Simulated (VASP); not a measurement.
# Ti (P6/mmm) in VASP: relaxation of cell and atoms with r2SCAN

Aim: the relaxation of cell and atoms of Ti with r2SCAN.

All numbers are computed with VASP 6.6.1; they aren't measurements. Logs are shortened: lines on timing, memory, paths and dates and some standing lists are left out, and cuts for length are marked.

### Step 1. The cell of the first run

Symmetry: P6/mmm, No. 191, hexagonal system. Conventional cell: a = 4.600 Å, b = 4.600 Å, c = 2.820 Å, α = 90.00°, β = 90.00°, γ = 120.00°. Ti (site symmetry 6/mmm) has 14 Ti at 2.82 to 3.01 Å within 3.7 Å. Ti (site symmetry -6m2) has 11 Ti at 2.66 to 3.01 Å within 3.5 Å.

This isn't the form of Ti at room conditions, which is hcp.

### Step 2. Relaxation of cell and atoms, r2SCAN

POSCAR

```
Ti
1.0
    4.6000000000      0.0000000000      0.0000000000
   -2.3000000000      3.9837168600      0.0000000000
    0.0000000000      0.0000000000      2.8200000000
Ti
3
Direct
    0.0000000000      0.0000000000      0.0000000000
    0.3333333333      0.6666666667      0.5000000000
    0.6666666667      0.3333333333      0.5000000000
```

INCAR.step1

```
SYSTEM = Ti
PREC = Accurate
ENCUT = 600
ISMEAR = 1
SIGMA = 0.1
LREAL = .False.
LASPH = .True.
NELM = 100
GGA = PE
ALGO = Normal
EDIFF = 1E-4
LWAVE = .True.
LCHARG = .False.
```

INCAR.step2

```
SYSTEM = Ti
PREC = Accurate
ENCUT = 600
EDIFF = 1E-6
ISMEAR = 1
SIGMA = 0.1
LREAL = .False.
LASPH = .True.
NELM = 100
ALGO = Normal
ISIF = 3
LWAVE = .False.
LCHARG = .False.
METAGGA = R2SCAN
LMIXTAU = .True.
IBRION = 2
NSW = 80
EDIFFG = -0.01
ISTART = 1
```

KPOINTS

```
regular mesh
0
Gamma
  7 7 10
  0 0 0
```

Potentials or basis: VASP PAW PBE potentials, release 64 (Ti_sv).

Command:

```console
$ cat potpaw_PBE.64/Ti_sv/POTCAR > POTCAR
$ cp INCAR.step1 INCAR
$ mpirun -np 1 vasp_std > vasp.out
$ cp INCAR.step2 INCAR
$ mpirun -np 1 vasp_std > vasp.out
```

OUTCAR:

```text
SYSTEM = Ti
   PREC = Accurate
   ENCUT = 600
   EDIFF = 1E-6
   ISMEAR = 1
   LREAL = .False.
   LASPH = .True.
   NELM = 100
   ISIF = 3
   METAGGA = R2SCAN
   IBRION = 2
   NSW = 80
   EDIFFG = -0.01
   ISTART = 1

 ion  position               nearest neighbor table
   1  0.000  0.000  0.000-
   2  0.333  0.667  0.500-   3 2.66   3 2.66   3 2.66
   3  0.667  0.333  0.500-   2 2.66   2 2.66   2 2.66

  LATTYP: Found a hexagonal cell.
 ALAT       =     4.6000000000
 C/A-ratio  =     0.6130434783

  Lattice vectors:

 A1 = (   4.6000000000,   0.0000000000,   0.0000000000)
 A2 = (  -2.3000000000,   3.9837168600,   0.0000000000)
 A3 = (   0.0000000000,   0.0000000000,   2.8200000000)

Analysis of symmetry for initial positions (statically):
=====================================================================
 Subroutine PRICEL returns:
 Original cell was already a primitive cell.

 Routine SETGRP: Setting up the symmetry group for a
 hexagonal supercell.

 Subroutine GETGRP returns: Found 24 space group operations
 (whereof 24 operations were pure point group operations)
 out of a pool of 24 trial point group operations.

The static configuration has the point symmetry D_6h.

Analysis of symmetry for dynamics (positions and initial velocities):
=====================================================================
 Subroutine PRICEL returns:
 Original cell was already a primitive cell.

 Routine SETGRP: Setting up the symmetry group for a
 hexagonal supercell.

 Subroutine GETGRP returns: Found 24 space group operations
 (whereof 24 operations were pure point group operations)
 out of a pool of 24 trial point group operations.

The dynamic configuration has the point symmetry D_6h.

 Subroutine INISYM returns: Found 24 space group operations
 (whereof 24 operations are pure point group operations),
 and found     1 'primitive' translations

----------------------------------------------------------------------------------------

                                     Primitive cell

  volume of cell :      51.6768

  direct lattice vectors                    reciprocal lattice vectors
     4.600000000  0.000000000  0.000000000     0.217391304  0.125510928  0.000000000
    -2.300000000  3.983716860  0.000000000     0.000000000  0.251021856  0.000000000
     0.000000000  0.000000000  2.820000000     0.000000000  0.000000000  0.354609929

  length of vectors
     4.600000000  4.600000002  2.820000000     0.251021856  0.251021856  0.354609929

  position of ions in fractional coordinates (direct lattice)
     0.000000000  0.000000000  0.000000000
     0.333333333  0.666666667  0.500000000
     0.666666667  0.333333333  0.500000000

  ion indices of the primitive-cell ions
   primitive index   ion index
                 1           1
                 2           2
                 3           3

----------------------------------------------------------------------------------------

 KPOINTS: regular mesh

Automatic generation of k-mesh.
 Grid dimensions read from file:
 generate k-points for:    7    7   10

 Generating k-lattice:

  Cartesian coordinates                     Fractional coordinates (reciprocal lattice)
     0.031055901  0.017930133  0.000000000     0.142857143  0.000000000  0.000000000
     0.000000000  0.035860265  0.000000000     0.000000000  0.142857143  0.000000000
     0.000000000  0.000000000  0.035460993     0.000000000  0.000000000  0.100000000

  Length of vectors
     0.035860265  0.035860265  0.035460993

  Shift w.r.t. Gamma in fractional coordinates (k-lattice)
     0.000000000  0.000000000  0.000000000

 Subroutine IBZKPT returns following result:
 ===========================================

 Found     48 irreducible k-points:

 Following reciprocal coordinates:
            Coordinates               Weight
  0.000000  0.000000  0.000000      1.000000
  0.142857 -0.000000  0.000000      6.000000
  0.285714 -0.000000  0.000000      6.000000
  0.428571 -0.000000  0.000000      6.000000
  0.142857  0.142857  0.000000      6.000000
  0.285714  0.142857  0.000000     12.000000
[... 16 lines left out ...]
  0.428571  0.142857  0.200000     12.000000
  0.285714  0.285714  0.200000     12.000000
 [... further k-points ...]
   k-points           NKPTS =     48   k-points in BZ     NKDIM =     48   number of bands    NBANDS=     22
   number of dos      NEDOS =    301   number of ions     NIONS =      3
   total plane-waves  NPLWV =  38400
   dimension x,y,z NGX =    40 NGY =   40 NGZ =   24
   dimension x,y,z NGXF=    80 NGYF=   80 NGZF=   48
   ions per type =               3
   NGX,Y,Z   is equivalent  to a cutoff of  14.46, 14.46, 14.15 a.u.
   NGXF,Y,Z  is equivalent  to a cutoff of  28.91, 28.91, 28.30 a.u.
 SYSTEM =  Ti
   PREC   = accura    normal or accurate (medium, high low for compatibility)
   ISTART =      1    job   : 0-new  1-cont  2-samecut
   ICHARG =      0    charge: 1-file 2-atom 10-const
   ISPIN  =      1    spin polarized calculation?
   LNONCOLLINEAR =      F non collinear calculations
   LSORBIT =      F    spin-orbit coupling
   LASPH  =      T    aspherical Exc in radial PAW
   ENCUT  =  600.0 eV  44.10 Ry    6.64 a.u.   9.19  9.19  5.63*2*pi/ulx,y,z
   NELM   =    100;   NELMIN=  2; NELMDL=  0     # of ELM steps
   EDIFF  = 0.1E-05   stopping-criterion for ELM
   LREAL  =      F    real-space projection
   EDIFFG = -.1E-01   stopping-criterion for IOM
   NSW    =     80    number of steps for IOM
   IBRION =      2    ionic relax: 0-MD 1-quasi-New 2-CG
   NFREE  =      1    steps in history (QN), initial steepest desc. (CG)
   ISIF   =      3    stress and relaxation
   ISYM   =      2    0-nonsym 1-usesym 2-fastsym
   POTIM  = 0.5000    time-step for ionic-motion
   TEBEG  =    0.0;   TEEND  =   0.0 temperature during run
   PSTRESS=    0.0 pullay stress
   NELECT =      36.0000    total number of electrons
   NUPDOWN=      -1.0000    fix difference up-down
   EMIN   =  10.00;   EMAX   =-10.00  energy-range for DOS
   EFERMI =   0.00;   METHOD = LEGACY
   ISMEAR =     1;   SIGMA  =   0.10  broadening in eV -4-tet -1-fermi 0-gaus
   EFERMI_NEDOS =   21; number of points for ismear=-14 and -15
   IALGO  =     38    algorithm
   IMIX   =      4    mixing-type and parameters
     AMIX     =   0.40;   BMIX     =  1.00
     AMIX_MAG =   1.60;   BMIX_MAG =  1.00
  volume/ion in A,a.u.               =      17.23       116.24
  Fermi-wavevector in a.u.,A,eV,Ry     =   1.451255  2.742475 28.655807  2.106142
  Thomas-Fermi vector in A             =   2.568774
   LORBIT       =      0    0 simple, 1 ext, 2 COOP (PROOUT), +10 PAW based schemes
   METAGGA = R2SCAN    functional components
   LHFCALC =     F    Hartree Fock is set to
   AEXX    =    0.0000 exact exchange contribution
   IVDW    =     0    specifies the selected vdW correction
   LEPSILON=     F    determine dielectric tensor
   LRPA    =     F    only Hartree local field effects (RPA)
 conjugate gradient relaxation of ions
 non-spin polarized calculation
 Methfessel and Paxton  Order N= 1 SIGMA  =   0.10
  energy-cutoff  :      600.00
  volume of cell :       51.68
 maximum number of plane-waves:      1757
 NGX is ok and might be reduce to    40

--------------------------------------- Ionic step        1  -------------------------------------------

 number of electron      35.9999997 magnetization

 Free energy of the ion-electron system (eV)
  ---------------------------------------------------
  ext. energy  EPLUGINS =         0.00000000
  ---------------------------------------------------
  free energy    TOTEN  =       -38.89702001 eV

  energy without entropy =      -38.89834573  energy(sigma->0) =      -38.89746192

------------------------ aborting loop because EDIFF is reached ----------------------------------------

  FORCE on cell =-STRESS in cart. coord.  units (eV):
  Direction    XX          YY          ZZ          XY          YZ          ZX
  --------------------------------------------------------------------------------------
  -------------------------------------------------------------------------------------
  Total       -0.4744080     -0.4744080      0.0199812      0.0000000      0.0000000      0.0000000
  in kB      -14.7084599    -14.7084600      0.6194934      0.0000000      0.0000000      0.0000000
  external PRESSURE =      -9.5991422 kB  Pullay stress =       0.0000000 kB
[... 170 lines left out ...]
  energy  without entropy=      -38.9009614378  energy(sigma->0) =      -38.90008243

--------------------------------------- Ionic step        6  -------------------------------------------

 number of electron      35.9999997 magnetization

 Free energy of the ion-electron system (eV)
  ---------------------------------------------------
  ext. energy  EPLUGINS =         0.00000000
  ---------------------------------------------------
  free energy    TOTEN  =       -38.89965734 eV

  energy without entropy =      -38.90097447  energy(sigma->0) =      -38.90009638

 E-fermi :   8.4787     XC(G=0): -12.4851

 val. band max:        8.4666721806   @ k =   0.4286  -0.0000   0.1000
 cond. band min:       8.4815549475   @ k =   0.0000   0.0000   0.0000
 fundamental gap:      0.0148827670
 Fermi energy:         8.4787183448

 k-point     1 :       0.0000    0.0000    0.0000
  band No.  band energies     occupation
      1     -50.8035      2.00000
      2     -50.5419      2.00000
      3     -50.3756      2.00000
      4     -26.0722      2.00000
      5     -26.0721      2.00000
      6     -25.9846      2.00000
[... 574 lines left out ...]
      6     -26.0176      2.00000
[... 14 lines left out ...]
     21       9.1922     -0.00000
     22       9.5742     -0.00000

 [... further k-points ...]

------------------------ aborting loop because EDIFF is reached ----------------------------------------

  FORCE on cell =-STRESS in cart. coord.  units (eV):
  Direction    XX          YY          ZZ          XY          YZ          ZX
  --------------------------------------------------------------------------------------
  -------------------------------------------------------------------------------------
  Total       -0.0152196     -0.0152196      0.0015897      0.0000000      0.0000000      0.0000000
  in kB       -0.4758338     -0.4758338      0.0496997      0.0000000      0.0000000      0.0000000
  external PRESSURE =      -0.3006559 kB  Pullay stress =       0.0000000 kB
[... 18 lines left out ...]
  FREE ENERGIE OF THE ION-ELECTRON SYSTEM (eV)
  ---------------------------------------------------
  free  energy   TOTEN  =       -38.8996573429 eV

  energy  without entropy=      -38.9009744669  energy(sigma->0) =      -38.90009638

 reached required accuracy - stopping structural energy minimisation
```

Wall time 15 min (1 thread of Intel Xeon Platinum 8488C (Sapphire Rapids), shared host); peak memory 0.23 GiB.

What came out:

```yaml
Free_energy: -38.8997 eV
Relaxed_volume: 17.08 Å³/atom
Relaxed_cell: a = 4.575 Å, b = 4.575 Å, c = 2.827 Å, α = 90.00°, β = 90.00°, γ = 120.00°
Space_group_after_relaxing_to_0.1_Å: P6/mmm (No. 191)
Energy_gained_by_relaxing: 0.9 meV/atom
Ionic_steps: 6
Pressure_after_relaxing: 0.0 GPa
Band_gap_on_the_k_mesh: zero (bands 18 and 19 overlap by 0.23 eV)
```

Step by step:
```tsv
step	energy change (eV)	largest force (eV/Å)	pressure (GPa)	volume (Å³)
1	0.0000	0.0000	-0.96	51.68
2	-0.0019	0.0000	0.72	50.91
3	-0.0025	0.0000	0.24	51.16
4	-0.0025	0.0000	0.21	51.17
5	-0.0026	0.0000	-0.10	51.27
6	-0.0026	0.0000	-0.03	51.25
```

Final structure:
```yaml
crystal:
  lattice:
    - [4.57545, 0.00000, 0.00000]
    - [-2.28772, 3.96245, 0.00000]
    - [0.00000, 0.00000, 2.82658]
  atoms:
    - { symbol: Ti, position: [0.00000, 0.00000, 0.00000] }
    - { symbol: Ti, position: [0.33333, 0.66667, 0.50000] }
    - { symbol: Ti, position: [0.66667, 0.33333, 0.50000] }
```

Levels at points of the mesh, in eV from the Fermi level:
```
           k point  band 16  band 17  band 18  band 19  band 20  band 21
(0.00, 0.00, 0.00)    -0.81    -0.79    -0.79     0.00     0.80     1.42
(0.00, 0.00, 0.50)    -1.99    -1.79    -1.79     1.12     1.12     1.37
```

Caveat: the PAW data sets were made with another functional, which shifts forces and pressure a little.
